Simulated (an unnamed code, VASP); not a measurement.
CdSnO2: VASP beside the unnamed code

```
Cd Sn O
1.0
    -0.07677    3.85406   -0.77683
    -0.91425   -0.91333    5.44669
     7.68769   -0.15821   -1.53691
Cd Sn O
2 2 4
Direct
  0.11455 0.12547 0.55713
  0.11429 0.12507 0.05720
  0.40059 0.69530 0.20035
  0.40072 0.69556 0.70035
  0.99181 0.87904 0.24614
  0.99194 0.87933 0.74607
  0.49298 0.88083 0.99639
  0.49312 0.88100 0.49637
```

Change from the starting cell: cell x2, atoms moved at random (sigma 0.1 Å) and cell strained at random (1.5 %), then relaxed without symmetry.

Alike in both runs: functional PBE; k mesh 4 × 4 × 2; occupations gaussian, width 0.1 eV; no spin polarisation.

The unnamed code relaxed the structure, and its values are those at the end. VASP's run is a single point on that final structure, the one shown.

|  | VASP | unnamed code |
| --- | --- | --- |
| version | VASP 6.6.1 | unnamed code |
| potentials or method | VASP PAW PBE potentials, release 64 (Cd, Sn_d, O), cutoff 520 eV | scalar-relativistic, plane waves, PAW |
| valence electrons in the cell | 76 | 92 |

VASP gave:

```
gap on the k mesh at the Fermi level (eV) : 0.85
least direct gap on the mesh (eV)         : 0.97
pressure (GPa)                            : 0.5
rms of the force components (eV/Å)        : 0.038
```

What did the unnamed code give for the same quantities?

gap on the k mesh at the Fermi level (eV): 0.86; least direct gap on the mesh (eV): 0.97; pressure (GPa): 0.0; rms of the force components (eV/Å): 0.005.

The functional is the same, so the differences come from potentials, cutoffs and numerics. VASP's potentials hold 76 valence electrons a cell and the unnamed code's 92, so a difference there can come from the potentials and not from the codes.

The k mesh is coarse, so the values compare programs but aren't converged.

Time and hardware:

|  | VASP | unnamed code |
| --- | --- | --- |
| wall time | not given | 292 s |
| run on | 1 core | 1 thread |
| processor | AMD EPYC 9R14 (Zen 4) | Intel Xeon Platinum 8259CL (Skylake/Cascade Lake) |
| launch command | `mpirun -np 1 vasp_std > vasp.out` | `dft run input.yaml --threads 1 --pin off --max-ram 2560MiB --backend cpu --events-out ev --progress --plain --runs-dir out` |

Each time is that of a single run on a host shared with other jobs, which can slow it. The unnamed code's time covers its whole relaxation, of 18 steps. The unnamed code was a development build.
